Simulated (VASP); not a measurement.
Write the native input for VASP 6.6.1 that does the following.

| Quantity | Value |
| --- | --- |
| Task | relaxation of cell and atoms |
| Functional | LDA |
| Potentials or basis | VASP PAW LDA potentials, release 64 (Li_sv, Pb_d) |
| Cutoff | 600 eV |
| k mesh | 9 × 9 × 9 |
| Occupations | fermi-dirac, width 0.1 eV |
| Spin | no spin polarisation |
| Target pressure | 10 GPa |
| Dipole correction | no |
| Further INCAR settings | ALGO = Normal; EDIFF = 1e-06; IBRION = 2; EDIFFG = -0.01; NSW = 80; ISIF = 3 |

The structure of LiPb lies in POSCAR:

```
LiPb
1.0
    2.4935000000      1.4396229000      2.0626666700
   -2.4935000000      1.4396229000      2.0626666700
    0.0000000000     -2.8792457900      2.0626666700
Li Pb
1 1
Direct
    0.5000000000      0.5000000000      0.5000000000
    0.0000000000      0.0000000000      0.0000000000
```

One way to write it, as run:

INCAR

```
SYSTEM = LiPb
  PREC = Accurate
  ENCUT = 600
  EDIFF = 1E-6
  ISMEAR = -1
  SIGMA = 0.1
  LREAL = .False.
  LASPH = .True.
  NELM = 60
  ALGO = Normal
  ISIF = 3
  LWAVE = .False.
  LCHARG = .False.
  GGA = CA
  IBRION = 2
  NSW = 80
  EDIFFG = -0.01
  PSTRESS = 100.0
```

KPOINTS

```
regular mesh
0
Gamma
  9 9 9
  0 0 0
```

Potentials or basis: VASP PAW LDA potentials, release 64 (Li_sv, Pb_d).

Command:

```bash
$ cat potpaw_LDA.64/Li_sv/POTCAR potpaw_LDA.64/Pb_d/POTCAR > POTCAR
$ mpirun -np 1 vasp_std > vasp.out
```

Results of the run:

| Quantity | Value |
| --- | --- |
| Relaxed volume | 17.46 Å³/atom |
| Relaxed cell | a = 3.269 Å, b = 3.269 Å, c = 3.269 Å, α = 89.99°, β = 89.99°, γ = 89.99° |
| Space group after relaxing (to 0.1 Å) | Pm-3m (No. 221) |
| Energy change on relaxing (the run minimises the enthalpy) | +74.0 meV/atom |
| Ionic steps | 7 |
| Pressure after relaxing | 10.0 GPa |
| Band gap on the k mesh | zero (an odd number of electrons rules out a gap without spin polarisation) |

Caveat: the cutoff is under 1.25 times the usual one of these potentials, so pressure, stress and relaxed cells hold a basis-set (Pulay) error; the cell is relaxed towards a set pressure, so the run minimises the enthalpy, not the energy; the volume moved by over 15 % at a fixed basis, so the end points are rough; spin-orbit coupling is left out, which moves the levels of the heavy elements.

It took 120 s on 1 thread of Intel(R) Xeon(R) Platinum 8259CL CPU @ 2.50GHz (Skylake/Cascade Lake) (shared host), peak memory 0.19 GiB.
